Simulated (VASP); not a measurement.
# TiO2 (P4_2/mnm) in VASP: single point with PBE+U

Aim: the single point of TiO2 with PBE+U.

All numbers are computed with VASP 6.6.1; they aren't measurements. Logs are shortened: lines on timing, memory, paths and dates and some standing lists are left out, and cuts for length are marked.

## (1) The cell of the first run

The structure is tetragonal, space group P4_2/mnm (No. 136). The conventional cell has a = 4.640 Å, b = 4.640 Å, c = 3.007 Å, α = 90.00°, β = 90.00°, γ = 90.00°. Within 2.6 Å of Ti (site symmetry mmm) lie 6 O at 1.97 to 2.01 Å. O (site symmetry m2m) has 3 Ti at 1.97 to 2.01 Å and 1 O at 2.55 Å within 2.6 Å.

## (2) Single point, PBE+U

INCAR

```
SYSTEM = TiO2
  PREC = Accurate
  ENCUT = 520
  EDIFF = 1E-6
  ISMEAR = 0
  SIGMA = 0.02
  LREAL = .False.
  LASPH = .True.
  NELM = 150
  ALGO = Normal
  ISIF = 2
  LWAVE = .False.
  LCHARG = .False.
  LMAXMIX = 4
  LDAU = .True.
  LDAUTYPE = 2
  LDAUL = 2 -1
  LDAUU = 4 0
  LDAUJ = 0 0
  LDAUPRINT = 1
  GGA = PE
  NBANDS = 33
```

KPOINTS

```
Automatic mesh
0
Gamma
  6 6 10
  0 0 0
```

POSCAR

```
TiO2
1.0
    4.6399043648      0.0000000000      0.0000000000
    0.0000000000      4.6398884158      0.0000000000
    0.0000000000      0.0000000000      3.0065198672
Ti O
2 4
Direct
    0.0000000000      0.0000000000      0.5000000000
    0.5000000000      0.5000000000      0.0000000000
    0.3056544484      0.3056511040      0.5000000000
    0.6943455516      0.6943488960      0.5000000000
    0.1943455516      0.8056511040      0.0000000000
    0.8056544484      0.1943488960      0.0000000000
```

Potentials or basis: VASP PAW PBE potentials, release 64 (Ti_sv, O).

On the command line:

```bash
$ cat potpaw_PBE.64/Ti_sv/POTCAR potpaw_PBE.64/O/POTCAR > POTCAR
$ mpirun -np 1 vasp_std > vasp.out
```

OUTCAR:

```text
SYSTEM = TiO2
   PREC = Accurate
   ENCUT = 520
   EDIFF = 1E-6
   ISMEAR = 0
   LREAL = .False.
   LASPH = .True.
   NELM = 150
   ISIF = 2
   GGA = PE

 ion  position               nearest neighbor table
   1  0.000  0.000  0.500-   5 1.97   6 1.97   5 1.97   6 1.97   3 2.01   4 2.01
   2  0.500  0.500  0.000-   3 1.97   4 1.97   3 1.97   4 1.97   5 2.01   6 2.01
   3  0.306  0.306  0.500-   2 1.97   2 1.97   1 2.01
   4  0.694  0.694  0.500-   2 1.97   2 1.97   1 2.01
   5  0.194  0.806  0.000-   1 1.97   1 1.97   2 2.01
   6  0.806  0.194  0.000-   1 1.97   1 1.97   2 2.01

  LATTYP: Found a simple tetragonal cell.
 ALAT       =     4.6399043648
 C/A-ratio  =     0.6479702233

  Lattice vectors:

 A1 = (   4.6399043648,   0.0000000000,   0.0000000000)
 A2 = (   0.0000000000,   4.6398884158,   0.0000000000)
 A3 = (   0.0000000000,   0.0000000000,   3.0065198672)

Analysis of symmetry for initial positions (statically):
=====================================================================
 Subroutine PRICEL returns:
 Original cell was already a primitive cell.

 Routine SETGRP: Setting up the symmetry group for a
 simple tetragonal supercell.

 Subroutine GETGRP returns: Found 16 space group operations
 (whereof  8 operations were pure point group operations)
 out of a pool of 16 trial point group operations.

The static configuration has the point symmetry D_2h.
 The point group associated with its full space group is D_4h.

Analysis of symmetry for dynamics (positions and initial velocities):
=====================================================================
 Subroutine PRICEL returns:
 Original cell was already a primitive cell.

 Routine SETGRP: Setting up the symmetry group for a
 simple tetragonal supercell.

 Subroutine GETGRP returns: Found 16 space group operations
 (whereof  8 operations were pure point group operations)
 out of a pool of 16 trial point group operations.

The dynamic configuration has the point symmetry D_2h.
 The point group associated with its full space group is D_4h.

[... 188 lines left out ...]
  0.1896  0.0000  0.0749  0.0000 -0.0000
  0.0000  0.1819  0.0000  0.0853  0.0000
  0.0749  0.0000  0.1270  0.0000 -0.0000
  0.0000  0.0853  0.0000  0.1819  0.0000
 -0.0000  0.0000 -0.0000  0.0000  0.0982

spin component  2

  0.1896  0.0000  0.0749  0.0000 -0.0000
  0.0000  0.1819  0.0000  0.0853  0.0000
  0.0749  0.0000  0.1270  0.0000 -0.0000
  0.0000  0.0853  0.0000  0.1819  0.0000
 -0.0000  0.0000 -0.0000  0.0000  0.0982

 occupancies and eigenvectors

  o =  0.0771  v = -0.5542 -0.0000  0.8324  0.0000  0.0000  0.0000  0.0000  0.0000  0.0000  0.0000      0.0000  0.0000  0.0000  0.0000  0.0000  0.0000  0.0000  0.0000  0.0000  0.0000
  o =  0.0771  v =  0.0000  0.0000  0.0000  0.0000  0.0000 -0.5542 -0.0000  0.8324  0.0000  0.0000      0.0000  0.0000  0.0000  0.0000  0.0000  0.0000  0.0000  0.0000  0.0000  0.0000
  o =  0.0966  v = -0.0000  0.7071  0.0000 -0.7071 -0.0000  0.0000  0.0000  0.0000  0.0000  0.0000      0.0000  0.0000  0.0000  0.0000  0.0000  0.0000  0.0000  0.0000  0.0000  0.0000
  o =  0.0966  v =  0.0000  0.0000  0.0000  0.0000  0.0000 -0.0000  0.7071  0.0000 -0.7071 -0.0000      0.0000  0.0000  0.0000  0.0000  0.0000  0.0000  0.0000  0.0000  0.0000  0.0000
  o =  0.0982  v = -0.0000 -0.0000  0.0000  0.0000 -1.0000  0.0000  0.0000  0.0000  0.0000  0.0000      0.0000  0.0000  0.0000  0.0000  0.0000  0.0000  0.0000  0.0000  0.0000  0.0000
  o =  0.0982  v =  0.0000  0.0000  0.0000  0.0000  0.0000 -0.0000 -0.0000  0.0000  0.0000 -1.0000      0.0000  0.0000  0.0000  0.0000  0.0000  0.0000  0.0000  0.0000  0.0000  0.0000
  o =  0.2395  v = -0.8324  0.0000 -0.5542  0.0000  0.0000  0.0000  0.0000  0.0000  0.0000  0.0000      0.0000  0.0000  0.0000  0.0000  0.0000  0.0000  0.0000  0.0000  0.0000  0.0000
  o =  0.2395  v =  0.0000  0.0000  0.0000  0.0000  0.0000 -0.8324  0.0000 -0.5542  0.0000  0.0000      0.0000  0.0000  0.0000  0.0000  0.0000  0.0000  0.0000  0.0000  0.0000  0.0000
  o =  0.2672  v =  0.0000  0.0000  0.0000  0.0000  0.0000 -0.0000 -0.7071 -0.0000 -0.7071  0.0000      0.0000  0.0000  0.0000  0.0000  0.0000  0.0000  0.0000  0.0000  0.0000  0.0000
  o =  0.2672  v = -0.0000 -0.7071 -0.0000 -0.7071  0.0000  0.0000  0.0000  0.0000  0.0000  0.0000      0.0000  0.0000  0.0000  0.0000  0.0000  0.0000  0.0000  0.0000  0.0000  0.0000

 number of electron      48.0000028 magnetization

 Free energy of the ion-electron system (eV)
  ---------------------------------------------------
  ext. energy  EPLUGINS =         0.00000000
  ---------------------------------------------------
  free energy    TOTEN  =       -48.44715855 eV

  energy without entropy =      -48.44715855  energy(sigma->0) =      -48.44715855

 E-fermi :   5.0231     XC(G=0): -11.2349

 val. band max:        4.7968283499   @ k =   0.0000   0.0000   0.0000
 cond. band min:       7.1079345599   @ k =   0.5000   0.5000   0.0000
 fundamental gap:      2.3111062100
 Fermi energy:         5.0231069559

 k-point     1 :       0.0000    0.0000    0.0000
  band No.  band energies     occupation
      1     -53.3176      2.00000
      2     -53.3044      2.00000
      3     -29.5392      2.00000
      4     -29.5392      2.00000
      5     -29.4099      2.00000
      6     -29.4098      2.00000
[... 853 lines left out ...]
     32       9.8021      0.00000
     33      10.9388      0.00000

 [... further k-points ...]
[... 5 lines left out ...]
  --------------------------------------------------------------------------------------
  -------------------------------------------------------------------------------------
  Total        1.5411707      1.5411601      1.8051834      0.0000000      0.0000000      0.0000000
  in kB       38.1487832     38.1485210     44.6839197      0.0000000      0.0000000      0.0000000
  external PRESSURE =      40.3270746 kB  Pullay stress =       0.0000000 kB

 VOLUME and BASIS-vectors are now :
 -----------------------------------------------------------------------------
  energy-cutoff  :      520.00
  volume of cell :       64.73
      direct lattice vectors                 reciprocal lattice vectors
     4.639904365  0.000000000  0.000000000     0.215521684  0.000000000  0.000000000
     0.000000000  4.639888416  0.000000000     0.000000000  0.215522424  0.000000000
     0.000000000  0.000000000  3.006519867     0.000000000  0.000000000  0.332610475

 POSITION                                       TOTAL-FORCE (eV/Angst)
 -----------------------------------------------------------------------------------
      0.00000      0.00000      1.50326         0.000000      0.000000      0.000000
      2.31995      2.31994      0.00000         0.000000      0.000000      0.000000
      1.41821      1.41819      1.50326        -0.105076     -0.105075      0.000000
      3.22170      3.22170      1.50326         0.105076      0.105075     -0.000000
      0.90174      3.73813      0.00000         0.105076     -0.105075      0.000000
      3.73816      0.90176      0.00000        -0.105076      0.105075      0.000000
 -----------------------------------------------------------------------------------
    total drift:                                0.000000      0.000000      0.000000

  FREE ENERGIE OF THE ION-ELECTRON SYSTEM (eV)
  ---------------------------------------------------
  free  energy   TOTEN  =       -48.4471585549 eV

  energy  without entropy=      -48.4471585549  energy(sigma->0) =      -48.44715855
```

OSZICAR:

```text
N       E                     dE             d eps       ncg     rms          rms(c)
DAV:   1     0.672332329865E+03    0.67233E+03   -0.24413E+04  3968   0.172E+03
DAV:   2     0.356082677311E+02   -0.63672E+03   -0.59228E+03  4266   0.522E+02
DAV:   3    -0.619878266806E+02   -0.97596E+02   -0.95986E+02  5499   0.192E+02
DAV:   4    -0.678412500045E+02   -0.58534E+01   -0.58397E+01  5775   0.445E+01
DAV:   5    -0.681011844909E+02   -0.25993E+00   -0.25989E+00  5236   0.747E+00    0.309E+01
DAV:   6    -0.480769626088E+02    0.20024E+02   -0.81643E+01  5317   0.888E+01    0.906E+00
DAV:   7    -0.485226359083E+02   -0.44567E+00   -0.11193E+01  5048   0.238E+01    0.738E+00
DAV:   8    -0.484045877875E+02    0.11805E+00   -0.65723E-01  5518   0.718E+00    0.423E+00
DAV:   9    -0.484506120693E+02   -0.46024E-01   -0.46950E-01  4867   0.504E+00    0.112E+00
DAV:  10    -0.484535137715E+02   -0.29017E-02   -0.65368E-02  5422   0.177E+00    0.789E-01
DAV:  11    -0.484474295128E+02    0.60843E-02   -0.19185E-02  4899   0.185E+00    0.138E-01
DAV:  12    -0.484473609616E+02    0.68551E-04   -0.34367E-03  5404   0.530E-01    0.120E-01
DAV:  13    -0.484471599476E+02    0.20101E-03   -0.84125E-04  5488   0.239E-01    0.279E-02
DAV:  14    -0.484471614756E+02   -0.15281E-05   -0.81237E-05  4850   0.981E-02    0.199E-02
DAV:  15    -0.484471584804E+02    0.29952E-05   -0.11838E-05  4615   0.384E-02    0.198E-03
DAV:  16    -0.484471585549E+02   -0.74461E-07   -0.85767E-07  2819   0.782E-03
   1 F= -.48447159E+02 E0= -.48447159E+02  d E =-.802194E-60
```

stdout:

```text
POSCAR found type information on POSCAR TiO
 POSCAR found :  2 types and       6 ions
 scaLAPACK will be used
 LDA part: xc-table for (Slater+PW92), standard interpolation
 POSCAR, INCAR and KPOINTS ok, starting setup
 FFT: planning ... GRIDC
 FFT: planning ... GRID_SOFT
 FFT: planning ... GRID
 WAVECAR not read
 entering main loop
```

Run time: 2.5 min. Hardware: 1 thread of Oxide Virtual Turin-like, shared host; peak memory 0.2 GiB.

What came out:

| Property | Result |
| --- | --- |
| Free energy | -48.4472 eV |
| Pressure | 4.0 GPa |
| Largest force | 0.149 eV/Å |
| Band gap on the k mesh | 2.31 eV, direct |

Forces in eV/Å, atoms in the order of the input:
```
Ti   0.000  0.000  0.000
Ti   0.000  0.000  0.000
O   -0.105 -0.105  0.000
O    0.105  0.105  0.000
O    0.105 -0.105  0.000
O   -0.105  0.105  0.000
```

Levels at points of the mesh, in eV from the valence-band top:
| k point | band 21 | band 22 | band 23 | band 24 | band 25 | band 26 | band 27 | band 28 |
| --- | --- | --- | --- | --- | --- | --- | --- | --- |
| (0.00, 0.00, 0.00) | -0.83 | -0.50 | -0.50 | 0.00 | 2.31 | 2.54 | 2.82 | 2.88 |
| (0.50, 0.00, 0.00) | -1.70 | -1.70 | -0.75 | -0.75 | 2.90 | 2.90 | 3.37 | 3.37 |
| (0.50, 0.50, 0.00) | -1.45 | -1.45 | -1.13 | -1.13 | 2.31 | 2.31 | 2.89 | 2.89 |
| (0.00, 0.00, 0.50) | -2.23 | -2.23 | -1.45 | -1.45 | 3.29 | 3.29 | 3.52 | 3.52 |
| (0.50, 0.00, 0.50) | -1.95 | -1.95 | -1.04 | -1.04 | 2.34 | 2.34 | 3.57 | 3.57 |
| (0.50, 0.50, 0.50) | -1.19 | -1.19 | -0.73 | -0.73 | 2.95 | 2.95 | 3.53 | 3.53 |

Eigenvalues of the final occupation matrices:
| site | spin | trace | eigenvalues |
| --- | --- | --- | --- |
| site 1 d | 1 | 0.78 | 0.08 0.10 0.10 0.24 0.27 |
| site 1 d | 2 | 0.78 | 0.08 0.10 0.10 0.24 0.27 |
| site 2 d | 1 | 0.78 | 0.08 0.10 0.10 0.24 0.27 |
| site 2 d | 2 | 0.78 | 0.08 0.10 0.10 0.24 0.27 |
